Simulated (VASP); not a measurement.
Runs of VASP 6.6.1 on SnH2. The structure is that of space group Fm-3m (No. 225), or close to it. The cells are those of the table. 

| task | cell | k mesh | cutoff (eV) | smearing | gap on the mesh (eV) | pressure (GPa) |
| --- | --- | --- | --- | --- | --- | --- |
| single point | a = 6.081 Å, angles 60.0°, 9 atoms | 4 × 4 × 4 | 520 | gaussian 0.1 eV | none | (a) |
| single point | a = 5.811 Å, angles 60.0°, 9 atoms | 4 × 4 × 4 | 520 | gaussian 0.1 eV | none | -0.2 |
| single point | a = 5.811 Å, angles 60.0°, 9 atoms | 8 × 8 × 8 | 500 | tetrahedron | none | 0.1 |
| relaxation of cell and atoms | relaxed from a = 6.081 Å, angles 60.0°, 9 atoms | 4 × 4 × 4 | 600 | gaussian 0.1 eV | none | -0.3 |

Alike in all rows: level PBE; potentials or basis VASP PAW PBE potentials, release 64 (Sn_d, H); no spin polarisation.

Estimate the missing entries.

(a) -4.5.

Caveats: spin-orbit coupling is left out, which moves the levels of the heavy elements; the cell stands under tension (at least some runs); tetrahedron occupations give inexact forces and stress in metals (at least some runs).

A k mesh can miss the band edges, and the runs leave out spin-orbit coupling on Sn.

A gap of «none» marks levels without a gap at the run's occupations.

Wall times with 9 atoms in the input: PBE single point (3 runs), 34 s to 4 min each; PBE cell relaxation, 4.1 min. They ran on one MPI rank of various AMD EPYC and Intel Xeon processors. Launch command: `mpirun -np 1 vasp_std > vasp.out`. This isn't a like-for-like benchmark. The hosts were shared, so the times are rough.
